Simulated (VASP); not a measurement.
AlN, 2 atoms in the cell. The cell holds a slab with vacuum, 2 atoms: a = 3.082 Å, b = 3.082 Å, c = 28.000 Å, α = 90.00°, β = 90.00°, γ = 120.00°. 

```yaml
Program: VASP 6.6.1
Task: single point
Functional: PBE
Potentials_or_basis: VASP PAW PBE potentials, release 64 (Al, N)
Cutoff: 520 eV
k_mesh: 9 × 9 × 1
Occupations: gaussian, width 0.02 eV
Spin: no spin polarisation
Dipole_correction: yes
Further_INCAR_settings: ALGO = Normal; EDIFF = 1e-06; NBANDS = 11; NELMDL = -8
```

Potentials or basis: VASP PAW PBE potentials, release 64 (Al, N).

Launch:

```console
$ cat potpaw_PBE.64/Al/POTCAR potpaw_PBE.64/N/POTCAR > POTCAR
$ mpirun -np 1 vasp_std > vasp.out
```

Hardware: 1 thread of Intel(R) Xeon(R) Platinum 8375C CPU @ 2.90GHz (Ice Lake), on a shared host.

Question: How long does it take, and how much memory?

Answer: Wall time 62 s on 1 thread of Intel(R) Xeon(R) Platinum 8375C CPU @ 2.90GHz (Ice Lake), on a shared host, peak memory 0.33 GiB. Counts: scf iterations 25, k points 12.
